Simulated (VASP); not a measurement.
## CoCN: single point with PBE

Crystal: CoCN.

```
Co C N
1.0
     1.40199    0.80944    3.60704
    -1.40199    0.80944    3.60704
     0.00000   -1.61888    3.60704
Co C N
1 1 1
Direct
  0.99750 0.99750 0.99750
  0.55512 0.55512 0.55512
  0.43817 0.43817 0.43817
```

```
Program             : VASP 6.6.1
Task                : single point
Functional          : PBE
Potentials or basis : VASP PAW PBE potentials, release 64 (Co, C, N)
Cutoff              : 600 eV
k mesh              : 3 × 3 × 3
Occupations         : gaussian, width 0.1 eV
Spin                : no spin polarisation
```

* Pressure: 2.5 GPa
* Largest force: 0.748 eV/Å
* Band gap on the k mesh: zero (band 9 reaches 8.33 eV, above the bottom of band 10 at 6.83 eV)

Forces in eV/Å, atoms in the order of the input:
```
Co   0.000  0.000 -0.249
C    0.000  0.000  0.748
N    0.000  0.000 -0.499
```

Stress tensor (GPa, compression positive):
```
-1.06  0.00  0.00
 0.00 -1.06  0.00
 0.00  0.00  9.60
```

Levels at points of the mesh, in eV from the Fermi level:
```tsv
k point	band 5	band 6	band 7	band 8	band 9	band 10	band 11	band 12	band 13	band 14
(0.00, 0.00, 0.00)	-3.41	-2.21	-2.21	-1.49	-1.43	-1.43	6.46	6.46	10.22	10.95
```

Run time: 9.2 s on 1 thread of Intel Xeon 6975P-C, on a shared host, peak memory 0.17 GiB.

Caveat: the k points lie up to 0.88 Å⁻¹ apart; the run has no spin polarisation. Spin polarisation is off, so any magnetic state and its effect on volume and gap are missing.
